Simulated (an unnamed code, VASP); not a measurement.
## PtF2: VASP beside the unnamed code

INCAR

```
SYSTEM = PtF2
PREC     = Accurate       ! precision mode
ENCUT    = 600            ! plane-wave cutoff, eV
EDIFF    = 1E-6           ! SCF threshold, eV
ISMEAR   = -1             ! smearing method
SIGMA    = 0.1            ! smearing width, eV
LREAL    = .False.        ! projectors in reciprocal space
LASPH    = .True.         ! aspherical terms in the spheres
NELM     = 200            ! most SCF steps
ALGO     = Normal         ! electronic algorithm
ISIF     = 2              ! what is computed and relaxed
LWAVE    = .False.        ! write WAVECAR
LCHARG   = .True.         ! write CHGCAR
ISPIN    = 2              ! spin polarisation
MAGMOM   = 0 0 0          ! initial moments
LORBIT   = 11             ! projections on sites
LMAXMIX  = 4              ! l up to which the mixer works
GGA      = PE             ! functional
LELF     = .True.         ! ELF
LVHAR    = .True.       
NBANDS   = 23             ! bands
GGA_COMPAT= .False.
```

File KPOINTS:

```
Automatic mesh
0
Gamma
  12 12 16
  0 0 0
```

File POSCAR:

```
PtF2
1.0
    3.9024007693      0.0000000000      0.0000000000
    0.0000000000      3.9024007693      0.0000000000
    0.0000000000      0.0000000000      2.6992695088
Pt F
1 2
Direct
    0.0000000000      0.0000000000      0.5000000000
    0.5000000000      0.0000000000      0.0000000000
    0.0000000000      0.5000000000      0.0000000000
```

Input for the unnamed code:

```yaml
crystal:
  lattice:
    - [3.9024007693, 0.0, 0.0]
    - [0.0, 3.9024007693, 0.0]
    - [0.0, 0.0, 2.6992695088]
  atoms:
    - { symbol: Pt, position: [0.0, 0.0, 0.5] }
    - { symbol: F, position: [0.5, 0.0, 0.0] }
    - { symbol: F, position: [0.0, 0.5, 0.0] }
basis:
  ecutwfc: 420
kpoints:
  mp_grid: { grid: [12, 12, 16] }
hamiltonian:
  xc: pbe
scf:
  occupations: { method: fermi_dirac, width: 0.05 }
output:
  forces: true
  eigenvalues: true
  stress: true
magnetization:
  spin_polarized: true
```

Alike in both runs: task single point; functional PBE; k mesh 12 × 12 × 16; collinear spin.

|  | VASP | unnamed code |
| --- | --- | --- |
| version | VASP 6.6.1 | unnamed code |
| potentials or method | VASP PAW PBE potentials, release 64 (Pt, F) | scalar-relativistic, plane waves, PAW |
| plane-wave cutoff (eV) | 600 | 420 |
| occupations | fermi-dirac, width 0.1 eV | fermi-dirac, width 0.05 eV |
| valence electrons in the cell | 24 | 32 |

|  | VASP | unnamed code | unnamed code less VASP |
| --- | --- | --- | --- |
| gap on the k mesh at the Fermi level (eV) | none | none | - |
| pressure (GPa) | -0.2 | 0.0 | +0.27 |
| traceless stress, the component that is largest in VASP (GPa) | 0.21 | 0.03 | -0.178 |

A gap of «none» marks a metal or a gap that the smearing closes. VASP's potentials hold 24 valence electrons a cell and the unnamed code's 32, so a difference there can come from the potentials and not from the codes. The unnamed code's warnings: no starting moments.

Neither program's run includes spin-orbit coupling.

How long it took:

- unnamed code: 156 s of wall time on 1 thread of an Arm Neoverse N1, started by `dft run input.yaml --threads 1 --pin off --max-ram 2048MiB --backend cpu --events-out ev --progress --plain --runs-dir out`.

Each run was timed once on a host shared with other jobs, which can slow it. A time includes anything else that the run computed. The unnamed code was a development build. These times show the scale of the cost.
